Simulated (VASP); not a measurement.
The system is TeF.

```
CELL_PARAMETERS angstrom
0.00000 3.00680 3.00680
3.00680 0.00000 3.00680
3.00680 3.00680 0.00000
ATOMIC_POSITIONS crystal
Te 0.00000 0.00000 0.00000
F 0.50000 0.50000 0.50000
```

The cell was generated, and may not be a known phase.

```yaml
Program: VASP 6.6.1
Task: relaxation of cell and atoms
Functional: PBE
Potentials_or_basis: VASP PAW PBE potentials, release 64 (Te, F)
Cutoff: 600 eV
k_mesh: 6 × 6 × 6
Occupations: gaussian, width 0.1 eV
Spin: no spin polarisation
```

At the start: pressure -7.5 GPa; volume 27.18 Å³/atom.

How do energy, volume and symmetry change on relaxing?

Over 4 steps the energy falls by 207.3 meV/atom and the volume is 20.60 Å³/atom (-24.2 %); space group Fm-3m (No. 225, to 0.1 Å) before and after.

Step by step:
```csv
step,energy change (eV),largest force (eV/Å),pressure (GPa),volume (Å³)
1,0.0000,0.0000,-7.54,54.37
2,-0.3668,0.0000,-3.83,44.91
3,-0.4139,0.0000,-0.50,41.64
4,-0.4145,0.0000,0.05,41.20
```

Final structure:
```
Te F
1.0
     0.00000    2.74135    2.74135
     2.74135    0.00000    2.74135
     2.74135    2.74135    0.00000
Te F
1 1
Direct
  0.00000 0.00000 0.00000
  0.50000 0.50000 0.50000
```

Caveat: the volume moved by over 15 % at a fixed basis, so the end points are rough; an odd number of electrons without spin polarisation forces a metal; a magnetic or distorted state may lie lower.

Time and hardware: the PBE cell relaxation behind this (2 atoms in its input) needed 62 s on one MPI rank of Intel Xeon Platinum 8488C (Sapphire Rapids). The command was `mpirun -np 1 vasp_std > vasp.out`. The host was shared, so the time is rough.
